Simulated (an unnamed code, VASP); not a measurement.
**GaN: VASP beside the unnamed code**

```
Ga N
1.0
     3.15127    0.00000    0.00000
    -1.57564    2.72908    0.00000
     0.00000    0.00000   21.34000
Ga N
1 1
Direct
  0.33333 0.66667 0.64048
  0.00000 0.00000 0.64192
```

Alike in both runs: task single point; functional PBEsol; dispersion D3(BJ); k mesh 12 × 12 × 1; occupations gaussian, width 0.04 eV; no spin polarisation.

|  | VASP | unnamed code |
| --- | --- | --- |
| version | VASP 6.6.1 | unnamed code |
| potentials or method | VASP PAW PBE potentials, release 64 (Ga_d, N), cutoff 520 eV | scalar-relativistic, plane waves, PAW |
| valence electrons in the cell | 18 | 18 |

|  | VASP | unnamed code | unnamed code less VASP |
| --- | --- | --- | --- |
| gap on the k mesh at the Fermi level (eV) | 2.50 | 2.50 | -0.005 |
| least direct gap on the mesh (eV) | 2.67 | 2.66 | -0.012 |
| rms of the force components (eV/Å) | 0.064 | 0.061 | -0.0022 |

VASP's potentials were made for PBE, not for PBEsol, and the unnamed code warns of the same on its side. Atom by atom the forces differ by 0.002 eV/Å (rms over components). The unnamed code's warnings: xc potential rough in thin density.

How long it took:

- unnamed code: 2.2 s of wall time on 2 threads of an Intel Xeon 6975P-C (Granite Rapids), started by `dft run input.yaml --threads 2 --pin off --max-ram 5120MiB --backend cpu --events-out ev --progress --plain --runs-dir out`.

Each run was timed once on a host shared with other jobs, which can slow it. A time includes anything else that the run computed. The unnamed code was a development build.
